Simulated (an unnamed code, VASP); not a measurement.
Two plane-wave programs on InSb

Contents of INCAR:

```
SYSTEM = InSb
ALGO     = Normal         ! electronic algorithm
EDIFF    = 1E-7           ! SCF threshold, eV
EDIFFG   = -0.002         ! ionic threshold
ENCUT    = 450            ! plane-wave cutoff, eV
GGA_COMPAT= .FALSE.      
IBRION   = 2              ! ionic algorithm
ISIF     = 2              ! what is computed and relaxed
ISMEAR   = 0              ! smearing method
LASPH    = .TRUE.         ! aspherical terms in the spheres
LCHARG   = .FALSE.        ! write CHGCAR
LREAL    = .FALSE.        ! projectors in reciprocal space
LWAVE    = .FALSE.        ! write WAVECAR
NELM     = 120            ! most SCF steps
NELMIN   = 4            
NSW      = 60             ! ionic steps
PREC     = Accurate       ! precision mode
SIGMA    = 0.1            ! smearing width, eV
```

File KPOINTS:

```
k-points
0
G
  10 10 10
  0 0 0
```

Contents of POSCAR:

```
InSb
1.0
   -0.0258019821      3.2316982542      3.2575002363
    3.2316982542     -0.0258019821      3.2575002363
    3.2058962722      3.2058962722      0.0000000000
In Sb
1 1
Direct
    0.0000000000      0.0000000000      0.0000000000
    0.2500000000      0.2500000000      0.2500000000
```

Input for the unnamed code:

```yaml
crystal:
  lattice:
    - [-0.0258019821, 3.2316982542, 3.2575002363]
    - [3.2316982542, -0.0258019821, 3.2575002363]
    - [3.2058962722, 3.2058962722, 0.0]
  atoms:
    - { symbol: In, position: [0.0, 0.0, 0.0] }
    - { symbol: Sb, position: [0.25, 0.25, 0.25] }
basis:
  ecutwfc: 420
kpoints:
  mp_grid: { grid: [10, 10, 10] }
hamiltonian:
  xc: lda
  pseudopotentials: { kind: paw, paw: { folder: soft_1 } }
scf:
  occupations: { method: gaussian, width: 0.1 }
output:
  forces: true
  stress: true
  eigenvalues: true
relax:
  adjacent_minimum: "off"
  f_tol: 0.002
  max_steps: 40
```

Change from the starting cell: strained cell.

Alike in both runs: task relaxation of the atoms; functional LDA; k mesh 10 × 10 × 10; occupations gaussian, width 0.1 eV; no spin polarisation.

|  | VASP | unnamed code |
| --- | --- | --- |
| version | VASP 6.6.1 | unnamed code |
| potentials or method | VASP PAW LDA potentials, release 64 (In_d, Sb), cutoff 450 eV | scalar-relativistic, plane waves, PAW |
| valence electrons in the cell | 18 | 28 |

|  | VASP | unnamed code | unnamed code less VASP |
| --- | --- | --- | --- |
| gap on the k mesh at the Fermi level, each at its own relaxed structure (eV) | 0.10 | 0.10 | -0.001 |

The unnamed code warns that its potentials were made for another functional, while VASP's fit it. LDA's correlation is that of Perdew and Zunger in VASP and of Perdew and Wang (1992) in the unnamed code. VASP's potentials hold 18 valence electrons a cell and the unnamed code's 28, so a difference there can come from the potentials and not from the codes. The unnamed code's warnings: stress scf threshold loose.

Neither program's run includes spin-orbit coupling.

Time and hardware:

- unnamed code: 28 s of wall time on 3 threads of an Intel Xeon at 2.3 GHz, started by `dft run input.yaml --threads 3 --pin off --max-ram 6144MiB --backend cpu --events-out ev --progress --plain --runs-dir out`.

Each time is that of a single run on a host shared with other jobs, which can slow it. The unnamed code's time covers its whole relaxation, of 4 steps. The unnamed code was a development build. These times show the scale of the cost.
